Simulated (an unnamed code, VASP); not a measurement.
## One calculation of Pt, two programs

```
Pt
1.0
     2.66160    0.00000    0.00000
    -1.33080    2.30501    0.00000
     0.00000    0.00000    4.94230
Pt
2
Direct
  0.66667 0.33333 0.75000
  0.33333 0.66667 0.25000
```

Alike in both runs: task single point; functional PBEsol; k mesh 18 × 18 × 10; occupations gaussian, width 0.15 eV; no spin polarisation.

```csv
,VASP,unnamed code
version,VASP 6.6.1,unnamed code
potentials or method,"VASP PAW PBE potentials, release 64 (Pt)","scalar-relativistic, plane waves, PAW"
plane-wave cutoff (eV),520,420
valence electrons in the cell,20,36
```

```tsv
	VASP	unnamed code	unnamed code less VASP
gap on the k mesh at the Fermi level (eV)	none	none	-
pressure (GPa)	3.0	3.4	+0.40
traceless stress, the component that is largest in VASP (GPa)	-12.86	-12.81	+0.049
```

VASP's potentials were made for PBE, not for PBEsol. A gap of «none» marks a metal or a gap that the smearing closes. VASP's potentials hold 20 valence electrons a cell and the unnamed code's 36, so a difference there can come from the potentials and not from the codes.

Spin-orbit coupling is off throughout.

How long it took:

- unnamed code: 10 s of wall time on 1 thread of an Arm Neoverse N1, started by `dft run input.yaml --threads 1 --pin off --max-ram 2048MiB --backend cpu --events-out ev --progress --plain --runs-dir out`.

Each run was timed once on a shared host, so it is rough. A run may also have computed things that aren't shown. The unnamed code was a development build. These times show the scale of the cost.
